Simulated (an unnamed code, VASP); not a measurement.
**BN in VASP and in the unnamed code**

```
B N
1.0
     2.51215    0.00000    0.00000
    -1.25607    2.17558    0.00000
     0.00000    0.00000    8.35190
B N
2 2
Cartesian
  0.0000 0.0000 4.1759
  0.0000 1.4504 0.0000
  0.0000 1.4504 4.1759
  1.2561 0.7252 0.0000
```

Alike in both runs: task single point; functional HSE06; k mesh 12 × 12 × 2; occupations gaussian, width 0.02 eV; no spin polarisation.

|  | VASP | unnamed code |
| --- | --- | --- |
| version | VASP 6.6.1 | unnamed code |
| potentials or method | VASP PAW PBE potentials, release 64 (B, N) | scalar-relativistic, plane waves, PAW |
| plane-wave cutoff (eV) | 520 | 420 |
| valence electrons in the cell | 16 | 16 |

|  | VASP | unnamed code | unnamed code less VASP |
| --- | --- | --- | --- |
| gap on the k mesh at the Fermi level (eV) | 5.46 | 5.46 | -0.001 |
| least direct gap on the mesh (eV) | 6.04 | 6.05 | +0.009 |
| pressure (GPa) | -3.8 | -3.9 | -0.17 |
| traceless stress, the component that is largest in VASP (GPa) | 3.57 | 3.88 | +0.308 |

The functional is the same, so the differences come from potentials, cutoffs and numerics. The unnamed code's warnings: stress exchange threshold loose, stress scf threshold loose.

Cost of the runs:

- unnamed code: 10 min of wall time on 1 thread of an Intel Xeon at 2.7 GHz, started by `dft run input.yaml --threads 1 --pin off --max-ram 2560MiB --backend cpu --events-out ev --progress --plain --runs-dir out`.

Each time is that of a single run on a host shared with other jobs, which can slow it. A time includes anything else that the run computed. The unnamed code was a development build. These times show the scale of the cost.
